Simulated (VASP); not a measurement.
# Rb4ErP (P4/mmm) in VASP: single point with PBE

Aim: the single point of Rb4ErP with PBE.

Program: VASP 6.6.1. These are calculated values, not measurements. Logs are shortened: lines on timing, memory, paths and dates and some standing lists are left out, and cuts for length are marked.

### Step 1. The cell of the first run

The structure is tetragonal, space group P4/mmm (No. 123). The conventional cell has a = 6.579 Å, b = 6.579 Å, c = 4.937 Å, α = 90.00°, β = 90.00°, γ = 90.00°. Rb (site symmetry m2m) has 1 P at 2.27 Å within 3.0 Å. Within 3.4 Å of Er (site symmetry 4/mmm) lie 2 P at 2.47 Å and 8 Rb at 3.35 Å. Within 3.0 Å of P (site symmetry 4/mmm) lie 4 Rb at 2.27 Å and 2 Er at 2.47 Å.

The cell was generated, and may not be a known phase.

### Step 2. Single point, PBE

Input file INCAR:

```
SYSTEM = Rb4ErP
PREC     = Accurate       ! precision mode
ENCUT    = 690            ! plane-wave cutoff, eV
EDIFF    = 1E-6           ! SCF threshold, eV
ISMEAR   = 0              ! smearing method
SIGMA    = 0.1            ! smearing width, eV
LREAL    = .False.        ! projectors in reciprocal space
LASPH    = .True.         ! aspherical terms in the spheres
NELM     = 300            ! most SCF steps
ALGO     = All            ! electronic algorithm
ISIF     = 2              ! what is computed and relaxed
LWAVE    = .False.        ! write WAVECAR
LCHARG   = .False.        ! write CHGCAR
GGA      = PE             ! functional
NBANDS   = 40             ! bands
GGA_COMPAT= .False.      
LMAXMIX  = 6              ! l up to which the mixer works
ISEARCH  = 1            
KPAR     = 4
```

Input file KPOINTS:

```
regular mesh
0
Gamma
  4 4 4
  0 0 0
```

Input file POSCAR:

```
Rb4ErP
1.0
    6.5788326100      0.0000000000      0.0000000000
    0.0000000000      6.5788326100      0.0000000000
    0.0000000000      0.0000000000      4.9367100800
Rb Er P
4 1 1
Direct
    0.7440798900      0.7440798900      0.5000000000
    0.2559201100      0.2559201100      0.5000000000
    0.2559201100      0.7440798900      0.5000000000
    0.7440798900      0.2559201100      0.5000000000
    0.5000000000      0.5000000000      0.0000000000
    0.5000000000      0.5000000000      0.5000000000
```

Potentials or basis: VASP PAW PBE potentials, release 64 (Rb_sv, Er, P).

The run is started by

```
$ cat potpaw_PBE.64/Rb_sv/POTCAR potpaw_PBE.64/Er/POTCAR potpaw_PBE.64/P/POTCAR > POTCAR
$ mpirun -np 4 vasp_std > vasp.out
```

OUTCAR:

```text
SYSTEM = Rb4ErP
   PREC = Accurate
   ENCUT = 690
   EDIFF = 1E-6
   ISMEAR = 0
   LREAL = .False.
   LASPH = .True.
   NELM = 300
   ISIF = 2
   GGA = PE

 ion  position               nearest neighbor table
   1  0.744  0.744  0.500-   6 2.27   4 3.21   3 3.21   5 3.35   5 3.35   4 3.37   3 3.37   2 4.54
                             2 4.65   2 4.65   2 4.76
   2  0.256  0.256  0.500-   6 2.27   4 3.21   3 3.21   5 3.35   5 3.35   3 3.37   4 3.37   1 4.54
                             1 4.65   1 4.65   1 4.76
   3  0.256  0.744  0.500-   6 2.27   2 3.21   1 3.21   5 3.35   5 3.35   2 3.37   1 3.37   4 4.54
                             4 4.65   4 4.65   4 4.76
   4  0.744  0.256  0.500-   6 2.27   2 3.21   1 3.21   5 3.35   5 3.35   2 3.37   1 3.37   3 4.54
                             3 4.65   3 4.65   3 4.76
   5  0.500  0.500  0.000-   6 2.47   6 2.47   3 3.35   4 3.35   1 3.35   1 3.35   2 3.35   3 3.35
                             4 3.35   2 3.35
   6  0.500  0.500  0.500-   1 2.27   2 2.27   3 2.27   4 2.27   5 2.47   5 2.47

  LATTYP: Found a simple tetragonal cell.
 ALAT       =     6.5788326100
 C/A-ratio  =     0.7503930215

  Lattice vectors:

 A1 = (   6.5788326100,   0.0000000000,   0.0000000000)
 A2 = (   0.0000000000,   6.5788326100,   0.0000000000)
 A3 = (   0.0000000000,   0.0000000000,   4.9367100800)

Analysis of symmetry for initial positions (statically):
=====================================================================
 Subroutine PRICEL returns:
 Original cell was already a primitive cell.

 Routine SETGRP: Setting up the symmetry group for a
 simple tetragonal supercell.

 Subroutine GETGRP returns: Found 16 space group operations
 (whereof 16 operations were pure point group operations)
 out of a pool of 16 trial point group operations.

The static configuration has the point symmetry D_4h.

Analysis of symmetry for dynamics (positions and initial velocities):
=====================================================================
 Subroutine PRICEL returns:
 Original cell was already a primitive cell.

 Routine SETGRP: Setting up the symmetry group for a
 simple tetragonal supercell.

 Subroutine GETGRP returns: Found 16 space group operations
 (whereof 16 operations were pure point group operations)
 out of a pool of 16 trial point group operations.

The dynamic configuration has the point symmetry D_4h.

 Subroutine INISYM returns: Found 16 space group operations
 (whereof 16 operations are pure point group operations),
 and found     1 'primitive' translations

----------------------------------------------------------------------------------------

                                     Primitive cell

  volume of cell :     213.6659

  direct lattice vectors                    reciprocal lattice vectors
     6.578832610  0.000000000  0.000000000     0.152002651  0.000000000  0.000000000
     0.000000000  6.578832610  0.000000000     0.000000000  0.152002651  0.000000000
     0.000000000  0.000000000  4.936710080     0.000000000  0.000000000  0.202564053

  length of vectors
     6.578832610  6.578832610  4.936710080     0.152002651  0.152002651  0.202564053

  position of ions in fractional coordinates (direct lattice)
     0.744079890  0.744079890  0.500000000
     0.255920110  0.255920110  0.500000000
     0.255920110  0.744079890  0.500000000
     0.744079890  0.255920110  0.500000000
     0.500000000  0.500000000  0.000000000
     0.500000000  0.500000000  0.500000000

  ion indices of the primitive-cell ions
   primitive index   ion index
                 1           1
                 2           2
                 3           3
                 4           4
                 5           5
                 6           6

----------------------------------------------------------------------------------------

 KPOINTS: regular mesh

Automatic generation of k-mesh.
 Grid dimensions read from file:
 generate k-points for:    4    4    4

 Generating k-lattice:

  Cartesian coordinates                     Fractional coordinates (reciprocal lattice)
     0.038000663  0.000000000  0.000000000     0.250000000  0.000000000  0.000000000
     0.000000000  0.038000663  0.000000000     0.000000000  0.250000000  0.000000000
     0.000000000  0.000000000  0.050641013     0.000000000  0.000000000  0.250000000

  Length of vectors
     0.038000663  0.038000663  0.050641013

  Shift w.r.t. Gamma in fractional coordinates (k-lattice)
     0.000000000  0.000000000  0.000000000

 Subroutine IBZKPT returns following result:
 ===========================================

 Found     18 irreducible k-points:

 Following reciprocal coordinates:
            Coordinates               Weight
  0.000000  0.000000  0.000000      1.000000
  0.250000  0.000000  0.000000      4.000000
  0.500000  0.000000  0.000000      2.000000
  0.250000  0.250000  0.000000      4.000000
  0.500000  0.250000  0.000000      4.000000
  0.500000  0.500000  0.000000      1.000000
[... 10 lines left out ...]
  0.500000  0.250000  0.500000      4.000000
  0.500000  0.500000  0.500000      1.000000
   k-points           NKPTS =     18   k-points in BZ     NKDIM =     18   number of bands    NBANDS=     40
   number of dos      NEDOS =    301   number of ions     NIONS =      6
   total plane-waves  NPLWV = 131712
   dimension x,y,z NGX =    56 NGY =   56 NGZ =   42
   dimension x,y,z NGXF=   112 NGYF=  112 NGZF=   84
   ions per type =               4   1   1
   NGX,Y,Z   is equivalent  to a cutoff of  14.15, 14.15, 14.14 a.u.
   NGXF,Y,Z  is equivalent  to a cutoff of  28.30, 28.30, 28.29 a.u.
 SYSTEM =  Rb4ErP
   PREC   = accura    normal or accurate (medium, high low for compatibility)
   ISTART =      0    job   : 0-new  1-cont  2-samecut
   ICHARG =      2    charge: 1-file 2-atom 10-const
   ISPIN  =      1    spin polarized calculation?
   LNONCOLLINEAR =      F non collinear calculations
   LSORBIT =      F    spin-orbit coupling
   LASPH  =      T    aspherical Exc in radial PAW
   ENCUT  =  690.0 eV  50.71 Ry    7.12 a.u.  14.09 14.09 10.57*2*pi/ulx,y,z
   NELM   =    300;   NELMIN=  2; NELMDL= -5     # of ELM steps
   EDIFF  = 0.1E-05   stopping-criterion for ELM
   LREAL  =      F    real-space projection
   EDIFFG = 0.1E-04   stopping-criterion for IOM
   NSW    =      0    number of steps for IOM
   IBRION =     -1    ionic relax: 0-MD 1-quasi-New 2-CG
   NFREE  =      0    steps in history (QN), initial steepest desc. (CG)
   ISIF   =      2    stress and relaxation
   ISYM   =      2    0-nonsym 1-usesym 2-fastsym
   POTIM  = 0.5000    time-step for ionic-motion
   TEBEG  =    0.0;   TEEND  =   0.0 temperature during run
   PSTRESS=    0.0 pullay stress
   NELECT =      63.0000    total number of electrons
   NUPDOWN=      -1.0000    fix difference up-down
   EMIN   =  10.00;   EMAX   =-10.00  energy-range for DOS
   EFERMI =   0.00;   METHOD = LEGACY
   ISMEAR =     0;   SIGMA  =   0.10  broadening in eV -4-tet -1-fermi 0-gaus
   EFERMI_NEDOS =   21; number of points for ismear=-14 and -15
   IALGO  =     58    algorithm
   IMIX   =      4    mixing-type and parameters
     AMIX     =   0.40;   BMIX     =  1.00
     AMIX_MAG =   1.60;   BMIX_MAG =  1.00
  volume/ion in A,a.u.               =      35.61       240.31
  Fermi-wavevector in a.u.,A,eV,Ry     =   1.089624  2.059090 16.153926  1.187280
  Thomas-Fermi vector in A             =   2.225831
   LORBIT       =      0    0 simple, 1 ext, 2 COOP (PROOUT), +10 PAW based schemes
   GGA     = PE    functional components
   LHFCALC =     F    Hartree Fock is set to
   AEXX    =    0.0000 exact exchange contribution
   IVDW    =     0    specifies the selected vdW correction
   LEPSILON=     F    determine dielectric tensor
   LRPA    =     F    only Hartree local field effects (RPA)
 non-spin polarized calculation
 Gauss-broadening in eV      SIGMA  =   0.10
  energy-cutoff  :      690.00
  volume of cell :      213.67
 maximum number of plane-waves:      8848
   NGX = 29   NGY = 29   NGZ = 21

 number of electron      63.0000017 magnetization

 Free energy of the ion-electron system (eV)
  ---------------------------------------------------
  ext. energy  EPLUGINS =         0.00000000
  ---------------------------------------------------
  free energy    TOTEN  =         0.36070801 eV

  energy without entropy =        0.51485087  energy(sigma->0) =        0.43777944

 E-fermi :   2.5499     XC(G=0):  -7.9750

 val. band max:        2.5496075337   @ k =   0.5000   0.0000   0.0000
 cond. band min:       2.5539393151   @ k =   0.0000   0.0000   0.2500
 fundamental gap:      0.0043317814
 Fermi energy:         2.5498514437

 k-point     1 :       0.0000    0.0000    0.0000
  band No.  band energies     occupation
      1     -45.6577      2.00000
      2     -26.4161      2.00000
      3     -26.1250      2.00000
      4     -26.1250      2.00000
      5     -25.8684      2.00000
      6     -20.4098      2.00000
[... 32 lines left out ...]
     39       4.0213      0.00000
     40       4.0398      0.00000

 k-point     2 :       0.2500    0.0000    0.0000
  band No.  band energies     occupation
      1     -45.6577      2.00000
      2     -26.3848      2.00000
      3     -26.1595      2.00000
      4     -26.0956      2.00000
      5     -25.9003      2.00000
      6     -20.4098      2.00000
[... 32 lines left out ...]
     39       4.2405      0.00000
     40       4.4049      0.00000

 k-point     3 :       0.5000    0.0000    0.0000
  band No.  band energies     occupation
      1     -45.6577      2.00000
      2     -26.3386      2.00000
      3     -26.2088      2.00000
      4     -26.0505      2.00000
      5     -25.9480      2.00000
      6     -20.4098      2.00000
[... 595 lines left out ...]
  band No.  band energies     occupation
      1     -45.6571      2.00000
      2     -26.3188      2.00000
      3     -26.1742      2.00000
      4     -26.0802      2.00000
      5     -25.9786      2.00000
      6     -20.4654      2.00000
[... 32 lines left out ...]
     39       4.9399      0.00000
     40       5.1611      0.00000

 k-point    18 :       0.5000    0.5000    0.5000
  band No.  band energies     occupation
      1     -45.6571      2.00000
      2     -26.2749      2.00000
      3     -26.1275      2.00000
      4     -26.1275      2.00000
      5     -26.0278      2.00000
      6     -20.4640      2.00000
[... 32 lines left out ...]
     39       4.5574      0.00000
     40       5.2547      0.00000

------------------------ aborting loop because EDIFF is reached ----------------------------------------

  FORCE on cell =-STRESS in cart. coord.  units (eV):
  Direction    XX          YY          ZZ          XY          YZ          ZX
  --------------------------------------------------------------------------------------
  -------------------------------------------------------------------------------------
  Total       46.4362679     46.4362679     14.9319384      0.0000000     -0.0000000      0.0000000
  in kB      348.2030689    348.2030689    111.9673695      0.0000000     -0.0000000      0.0000000
  external PRESSURE =     269.4578358 kB  Pullay stress =       0.0000000 kB

 VOLUME and BASIS-vectors are now :
 -----------------------------------------------------------------------------
  energy-cutoff  :      690.00
  volume of cell :      213.67
      direct lattice vectors                 reciprocal lattice vectors
     6.578832610  0.000000000  0.000000000     0.152002651  0.000000000  0.000000000
     0.000000000  6.578832610  0.000000000     0.000000000  0.152002651  0.000000000
     0.000000000  0.000000000  4.936710080     0.000000000  0.000000000  0.202564053

 POSITION                                       TOTAL-FORCE (eV/Angst)
 -----------------------------------------------------------------------------------
      4.89518      4.89518      2.46836         6.378487      6.378487      0.000000
      1.68366      1.68366      2.46836        -6.378487     -6.378487     -0.000000
      1.68366      4.89518      2.46836        -6.378487      6.378487      0.000000
      4.89518      1.68366      2.46836         6.378487     -6.378487     -0.000000
      3.28942      3.28942      0.00000         0.000000     -0.000000      0.000000
      3.28942      3.28942      2.46836         0.000000     -0.000000      0.000000
 -----------------------------------------------------------------------------------
    total drift:                                0.000000      0.000000      0.000000

  FREE ENERGIE OF THE ION-ELECTRON SYSTEM (eV)
  ---------------------------------------------------
  free  energy   TOTEN  =         0.3607080053 eV

  energy  without entropy=        0.5148429176  energy(sigma->0) =        0.43777546
```

It took 13 min on 4 MPI ranks of Intel Xeon Platinum 8259CL at 2.50GHz (Skylake/Cascade Lake), shared host; peak memory 0.7 GiB.

What came out:

```yaml
Free_energy: 0.3607 eV
Pressure: 26.9 GPa
Largest_force: 9.021 eV/Å
Band_gap_on_the_k_mesh: zero (an odd number of electrons rules out a gap without spin polarisation)
```

Forces in eV/Å, atoms in the order of the input:
```
Rb   6.378  6.378  0.000
Rb  -6.378 -6.378  0.000
Rb  -6.378  6.378  0.000
Rb   6.378 -6.378  0.000
Er   0.000  0.000  0.000
P    0.000  0.000  0.000
```

Caveat: the stress differs along the axes, from 11 to 35 GPa; spin-orbit coupling is left out, which moves the levels of the heavy elements; semilocal functionals describe open f shells poorly, which spoils levels, moments and volumes; forces of over 1 eV/Å act on the atoms, so gaps and moduli don't describe the material at rest. Spin polarisation is off, so any magnetic state and its effect on volume and gap are missing.
